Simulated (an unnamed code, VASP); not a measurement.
# SiC: VASP beside the unnamed code

```
CELL_PARAMETERS angstrom
3.09127 0.00000 0.00000
-1.54564 2.67712 0.00000
0.00000 0.00000 22.00500
ATOMIC_POSITIONS crystal
Si 0.00000 0.00000 0.66372
C 0.33333 0.66667 0.67053
```

Alike in both runs: task single point; functional PBE; dispersion D3(BJ); k mesh 12 × 12 × 1; occupations gaussian, width 0.04 eV; no spin polarisation.

|  | VASP | unnamed code |
| --- | --- | --- |
| version | VASP 6.6.1 | unnamed code |
| potentials or method | VASP PAW PBE potentials, release 64 (Si, C), cutoff 520 eV | scalar-relativistic, plane waves, PAW |
| valence electrons in the cell | 8 | 8 |

VASP gave:

| Item | Value |
| --- | --- |
| gap on the k mesh at the Fermi level (eV) | 2.38 |
| least direct gap on the mesh (eV) | 2.41 |
| rms of the force components (eV/Å) | 0.483 |

**Question.** Which values does the unnamed code return?

**Answer.** gap on the k mesh at the Fermi level (eV): 2.39; least direct gap on the mesh (eV): 2.42; rms of the force components (eV/Å): 0.480.

Atom by atom the forces differ by 0.003 eV/Å (rms over components).

Time and hardware:

|  | VASP | unnamed code |
| --- | --- | --- |
| wall time | not given | 3 s |
| run on | 1 core | 2 threads |
| processor | Intel Xeon Platinum 8488C (Sapphire Rapids) | Intel Xeon Platinum 8488C (Sapphire Rapids) |
| launch command | `mpirun -np 1 vasp_std > vasp.out` | `dft run input.yaml --threads 2 --pin off --max-ram 5120MiB --backend cpu --events-out ev --progress --plain --runs-dir out` |

Each time is that of a single run on a shared host, so it is rough. A run may also have computed things that aren't shown. The unnamed code was a development build.
